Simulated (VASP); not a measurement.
Wanted: the native input for a VASP 6.6.1 run.

```yaml
Task: single point
Functional: PBE
Potentials_or_basis: VASP PAW PBE potentials, release 64 (Na_pv, Pr, F)
Cutoff: 600 eV
k_mesh: 8 × 8 × 4
Occupations: gaussian, width 0.1 eV
Spin: no spin polarisation
Dipole_correction: no
Further_INCAR_settings: ALGO = Normal; EDIFF = 1e-06; NBANDS = 33
```

The structure of Na4PrF lies in POSCAR:

```
Na4PrF
1.0
    4.5971924285      0.0000000000      0.0000000000
    0.0000000000      4.5971924285      0.0000000000
    0.0000000000      0.0000000000      8.3970136119
Na Pr F
4 1 1
Direct
    0.0000000000      0.0000000000      0.7143088435
    0.0000000000      0.0000000000      0.2856911565
    0.5000000000      0.0000000000      0.0000000000
    0.0000000000      0.5000000000      0.0000000000
    0.5000000000      0.5000000000      0.5000000000
    0.0000000000      0.0000000000      0.0000000000
```

The cell was generated, and may not be a known phase.

The input as run:

INCAR

```
PREC = Accurate
ENCUT = 600
EDIFF = 1E-6
ISMEAR = 0
SIGMA = 0.1
LREAL = False
LASPH = True
NELM = 200
ALGO = Normal
ISIF = 2
LWAVE = False
LCHARG = True
GGA = PE
LELF = True
LVHAR = True
NBANDS = 33
GGA_COMPAT = False
LMAXMIX = 6
```

KPOINTS

```
regular mesh
0
Gamma
  8 8 4
```

Potentials or basis: VASP PAW PBE potentials, release 64 (Na_pv, Pr, F).

Run with:

```console
$ cat potpaw_PBE.64/Na_pv/POTCAR potpaw_PBE.64/Pr/POTCAR potpaw_PBE.64/F/POTCAR > POTCAR
$ mpirun -np 1 vasp_std > vasp.out
```

Results of the run:

```json
{
 "Pressure": "0.5 GPa",
 "Largest force": "0.055 eV/Å",
 "Band gap on the k mesh": "zero (bands 24 and 25 overlap by 0.03 eV)"
}
```

Caveat: spin-orbit coupling is left out, which moves the levels of the heavy elements; the run has no spin polarisation; semilocal functionals describe open f shells poorly, which spoils levels, moments and volumes.

Wall time 18 min on 1 thread of AMD EPYC 7R13, on a shared host, peak memory 0.54 GiB.
